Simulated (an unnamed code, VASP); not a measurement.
## Two plane-wave programs on ZnS

INCAR

```
PREC = Accurate ; ENCUT = 500
EDIFF = 1E-6 ; ISMEAR = 0
SIGMA = 0.1 ; LREAL = F
LASPH = T ; NELM = 120
ALGO = Normal ; ISIF = 2
LWAVE = F ; LCHARG = T
GGA = PE ; LELF = T
LVHAR = T ; NBANDS = 16
GGA_COMPAT = F
```

Contents of KPOINTS:

```
Automatic mesh
0
Gamma
  12 12 12
```

Contents of POSCAR:

```
ZnS
1.0
    0.0000000000      2.8516845739      2.8516845739
    2.8516845739      0.0000000000      2.8516845739
    2.8516845739      2.8516845739      0.0000000000
Zn S
1 1
Direct
    0.0000000000      0.0000000000      0.0000000000
    0.5000000000      0.5000000000      0.5000000000
```

Input for the unnamed code:

```yaml
crystal:
  lattice:
    - [0.0, 2.8516845739, 2.8516845739]
    - [2.8516845739, 0.0, 2.8516845739]
    - [2.8516845739, 2.8516845739, 0.0]
  atoms:
    - { symbol: Zn, position: [0.0, 0.0, 0.0] }
    - { symbol: S, position: [0.5, 0.5, 0.5] }
basis:
  ecutwfc: 420
kpoints:
  mp_grid: { grid: [12, 12, 12] }
hamiltonian:
  xc: pbe
scf:
  occupations: { method: gaussian, width: 0.1 }
output:
  forces: true
  stress: true
  eigenvalues: true
```

Alike in both runs: task single point; functional PBE; k mesh 12 × 12 × 12; occupations gaussian, width 0.1 eV; no spin polarisation.

```csv
,VASP,unnamed code
version,VASP 6.6.1,unnamed code
potentials or method,"VASP PAW PBE potentials, release 64 (Zn, S), cutoff 500 eV","scalar-relativistic, plane waves, PAW"
valence electrons in the cell,18,18
```

|  | VASP | unnamed code | unnamed code less VASP |
| --- | --- | --- | --- |
| gap on the k mesh at the Fermi level (eV) | none | none | - |
| pressure (GPa) | -13.3 | -13.3 | -0.03 |

A gap of «none» marks a metal or a gap that the smearing closes.

Time and hardware:

- unnamed code: 5 s of wall time on 1 thread (processor not recorded), started by `dft run input.yaml --threads 1 --pin off --max-ram 1331MiB --backend cpu --events-out ev --progress --plain --runs-dir out`.

Each time is that of a single run on a host shared with other jobs, which can slow it. A time includes anything else that the run computed. The unnamed code was a development build.
